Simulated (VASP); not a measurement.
Here is a VASP 6.6.1 calculation.

Contents of INCAR:

```
SYSTEM = KI
  PREC = Accurate
  ENCUT = 600
  EDIFF = 1E-6
  ISMEAR = 0
  SIGMA = 0.01
  LREAL = .False.
  LASPH = .True.
  NELM = 60
  ALGO = Normal
  ISIF = 3
  LWAVE = .False.
  LCHARG = .False.
  GGA = PS
  IBRION = 2
  NSW = 100
  EDIFFG = -0.002
  PSTRESS = 100.0
```

KPOINTS

```
regular mesh
0
Gamma
  6 6 6
  0 0 0
```

The input POSCAR:

```
KI
1.0
    0.0000000000      3.5024818114      3.5024818114
    3.5024818114      0.0000000000      3.5024818114
    3.5024818114      3.5024818114      0.0000000000
K I
1 1
Direct
    0.0000000000      0.0000000000      0.0000000000
    0.5000000000      0.5000000000      0.5000000000
```

Potentials or basis: VASP PAW PBE potentials, release 64 (K_sv, I).

Run with:

```sh
$ cat potpaw_PBE.64/K_sv/POTCAR potpaw_PBE.64/I/POTCAR > POTCAR
$ mpirun -np 1 vasp_std > vasp.out
```

Q: What does it give for the relaxed cell?

A: a = 4.419 Å, b = 4.419 Å, c = 4.419 Å, α = 60.00°, β = 60.00°, γ = 60.00°.

Q: Predict the space group after relaxing (to 0.1 Å).

A: Fm-3m (No. 225).

The path:
```
step  energy change (eV)  largest force (eV/Å)  pressure (GPa)  volume (Å³)
   1              0.0000                0.0000            0.06        85.93
   2              0.8718                0.0000           14.27        56.86
   3              0.5646                0.0000           10.04        60.95
   4              0.5373                0.0000            9.65        61.40
   5              0.5381                0.0000            9.66        61.38
   6              0.5407                0.0000            9.71        61.34
   7              0.5407                0.0000            9.71        61.34
   8              0.5409                0.0000            9.70        61.34
   9              0.5411                0.0000            9.70        61.33
  10              0.5416                0.0000            9.72        61.32
  11              0.5426                0.0000            9.72        61.31
  12              0.5445                0.0000            9.74        61.28
  13              0.5485                0.0000            9.82        61.21
  14              0.5564                0.0000            9.93        61.08
  15              0.5725                0.0000           10.16        60.83
  16              0.5612                0.0000            9.99        61.01
```

Caveat: the cell is relaxed towards a set pressure, so the run minimises the enthalpy, not the energy; the volume moved by over 15 % at a fixed basis, so the end points are rough; the PAW data sets were made with another functional, which shifts forces and pressure a little.

Cost: the PBEsol cell relaxation behind this (2 atoms in its input) took 2.5 min of wall time on one MPI rank of AMD EPYC 7R13 (Zen 3). The host was shared with other jobs, which can slow a run.
